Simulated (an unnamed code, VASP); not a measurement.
**One calculation of Sr2MgAl3, two programs**

```
Sr Mg Al
1.0
     6.36990    0.00000    0.00000
    -3.18495    5.51650    0.00000
     0.00000    0.00000   10.14000
Sr Mg Al
4 2 6
Direct
  0.33333 0.66667 0.06699
  0.66667 0.33333 0.56699
  0.33333 0.66667 0.43301
  0.66667 0.33333 0.93301
  0.00000 0.00000 0.00000
  0.00000 0.00000 0.50000
  0.82466 0.64932 0.25000
  0.17534 0.82466 0.75000
  0.35068 0.17534 0.25000
  0.17534 0.35068 0.75000
  0.82466 0.17534 0.25000
  0.64932 0.82466 0.75000
```

Alike in both runs: functional PBE; k mesh 6 × 6 × 4; occupations fermi-dirac, width 0.05 eV; no spin polarisation.

The unnamed code relaxed the structure, and its values are those at the end. VASP's run is a single point on that final structure, the one shown.

|  | VASP | unnamed code |
| --- | --- | --- |
| version | VASP 6.6.1 | unnamed code |
| potentials or method | VASP PAW PBE potentials, release 64 (Sr_sv, Mg, Al) | plane-wave PAW, scalar-relativistic |
| plane-wave cutoff (eV) | 520 | 420 |
| valence electrons in the cell | 62 | 78 |

```tsv
	VASP	unnamed code	unnamed code less VASP
pressure (GPa)	-4.7	-4.7	0.00
```

With one functional, cell and mesh, what is left measures potentials, basis and numerics. VASP's potentials hold 62 valence electrons a cell and the unnamed code's 78, so a difference there can come from the potentials and not from the codes. The unnamed code's warnings: stress scf threshold loose.

Run times:

|  | unnamed code | VASP |
| --- | --- | --- |
| wall time | 39 s | not given |
| run on | 1 thread | 1 core |
| processor | Intel Xeon 6975P-C (Granite Rapids) | Intel Xeon Platinum 8488C (Sapphire Rapids) |
| launch command | `dft run input.yaml --threads 1 --pin off --max-ram 2560MiB --backend cpu --events-out ev --progress --plain --runs-dir out` | `mpirun -np 1 vasp_std > vasp.out` |

Each time is that of a single run on a shared host, so it is rough. The unnamed code's time covers its whole relaxation, of 4 steps. The unnamed code was a development build.
